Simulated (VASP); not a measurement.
Crystal: ZrO3.

```
CELL_PARAMETERS angstrom
4.23829 0.00000 0.00000
0.00000 4.23829 0.00000
0.00000 0.00000 4.23829
ATOMIC_POSITIONS crystal
Zr 0.50000 0.50000 0.50000
O 0.50000 0.50000 0.00000
O 0.50000 0.00000 0.50000
O 0.00000 0.50000 0.50000
```

```yaml
Program: VASP 6.6.1
Task: relaxation of volume and atoms at fixed shape
Functional: PBEsol
Potentials_or_basis: VASP PAW PBE potentials, release 64 (Zr_sv, O)
Cutoff: 600 eV
k_mesh: 5 × 5 × 5
Occupations: fermi-dirac, width 0.1 eV
Spin: no spin polarisation
```

At the start: pressure -8.1 GPa; volume 19.03 Å³/atom.

**Question.** How do energy, volume and symmetry change on relaxing?

**Answer.** Over 3 steps the energy falls by 38.6 meV/atom and the volume is 17.61 Å³/atom (-7.5 %); space group Pm-3m (No. 221, to 0.1 Å) before and after.

Step by step:
```tsv
step	energy change (eV)	largest force (eV/Å)	pressure (GPa)	volume (Å³)
1	0.0000	0.0000	-8.13	76.13
2	-0.0411	0.0000	8.54	65.98
3	-0.1545	0.0000	-0.07	70.45
```

Final structure:
```
Zr O
1.0
     4.13009    0.00000    0.00000
     0.00000    4.13009    0.00000
     0.00000    0.00000    4.13009
Zr O
1 3
Direct
  0.50000 0.50000 0.50000
  0.50000 0.50000 0.00000
  0.50000 0.00000 0.50000
  0.00000 0.50000 0.50000
```

Caveat: the PAW data sets were made with another functional, which shifts forces and pressure a little.

The PBEsol cell relaxation behind this (4 atoms in its input) needed 59 s of wall time on one MPI rank of Intel Xeon (Emerald Rapids). Launch command: `mpirun -np 1 vasp_std > vasp.out`. The host was shared with other jobs.
